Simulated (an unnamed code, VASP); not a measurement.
# One calculation of Se, two programs

Contents of INCAR:

```
ALGO     = Normal         # electronic algorithm
EDIFF    = 1E-6           # SCF threshold, eV
EDIFFG   = -0.002         # ionic threshold
ENCUT    = 600            # plane-wave cutoff, eV
GGA      = CA             # functional
IBRION   = 2              # ionic algorithm
ISIF     = 3              # what is computed and relaxed
ISMEAR   = 0              # smearing method
LASPH    = T              # aspherical terms in the spheres
LCHARG   = F              # write CHGCAR
LREAL    = F              # projectors in reciprocal space
LWAVE    = F              # write WAVECAR
NELM     = 100            # most SCF steps
NSW      = 100            # ionic steps
PREC     = Accurate       # precision mode
SIGMA    = 0.02           # smearing width, eV
```

Contents of KPOINTS:

```
k-points
0
Gamma
  9 9 6
```

POSCAR

```
Se
1.0
    4.5048207000      0.0000000000      0.0000000000
   -2.2524103500      3.9012891700      0.0000000000
    0.0000000000      0.0000000000      4.9787963200
Se
3
Direct
    0.2178929800      0.0000000000      0.3333333300
    0.0000000000      0.2178929800      0.6666666700
    0.7821070200      0.7821070200      0.0000000000
```

Input for the unnamed code:

```yaml
crystal:
  lattice:
    - [4.5048207, 0.0, 0.0]
    - [-2.25241035, 3.90128917, 0.0]
    - [0.0, 0.0, 4.97879632]
  atoms:
    - { symbol: Se, position: [0.21789298, 0.0, 0.33333333] }
    - { symbol: Se, position: [0.0, 0.21789298, 0.66666667] }
    - { symbol: Se, position: [0.78210702, 0.78210702, 0.0] }
basis:
  ecutwfc: 420
kpoints:
  mp_grid: { grid: [9, 9, 6] }
hamiltonian:
  xc: lda
  pseudopotentials: { kind: paw, paw: { folder: soft_1 } }
scf:
  occupations: { method: gaussian, width: 0.02 }
output:
  forces: true
  stress: true
  eigenvalues: true
relax:
  adjacent_minimum: "off"
  f_tol: 0.002
  max_steps: 80
  cell: { stress_tol: 0.02 }
```

Alike in both runs: task relaxation of cell and atoms; functional LDA; k mesh 9 × 9 × 6; occupations gaussian, width 0.02 eV; no spin polarisation.

|  | VASP | unnamed code |
| --- | --- | --- |
| version | VASP 6.6.1 | unnamed code |
| potentials or method | VASP PAW LDA potentials, release 64 (Se), cutoff 600 eV | scalar-relativistic, plane waves, PAW |
| valence electrons in the cell | 18 | 48 |

```csv
,VASP,unnamed code,unnamed code less VASP
"gap on the k mesh at the Fermi level, each at its own relaxed structure (eV)",0.27,0.29,+0.022
relaxed volume (Å³/atom),23.04,23.03,-0.009
relaxed length of the cell vector where the two differ most in proportion (Å),5.126,5.117,-0.0082
```

The unnamed code warns that its potentials were made for another functional, while VASP's fit it. LDA's correlation is that of Perdew and Zunger in VASP and of Perdew and Wang (1992) in the unnamed code. VASP's potentials hold 18 valence electrons a cell and the unnamed code's 48, so a difference there can come from the potentials and not from the codes.

Noted on VASP's run: the volume moved by over 15 %.

How long it took:

|  | unnamed code | VASP |
| --- | --- | --- |
| wall time | 35 s | not given |
| run on | 2 threads | 1 core |
| processor | Intel Xeon 6975P-C (Granite Rapids) | Intel Xeon Platinum 8488C (Sapphire Rapids) |
| launch command | `dft run input.yaml --threads 2 --pin off --max-ram 5120MiB --backend cpu --events-out ev --progress --plain --runs-dir out` | `mpirun -np 1 vasp_std > vasp.out` |

Each run was timed once on a host shared with other jobs, which can slow it. The unnamed code's time covers its whole relaxation, of 8 steps. The unnamed code was a development build. These times show the scale of the cost.
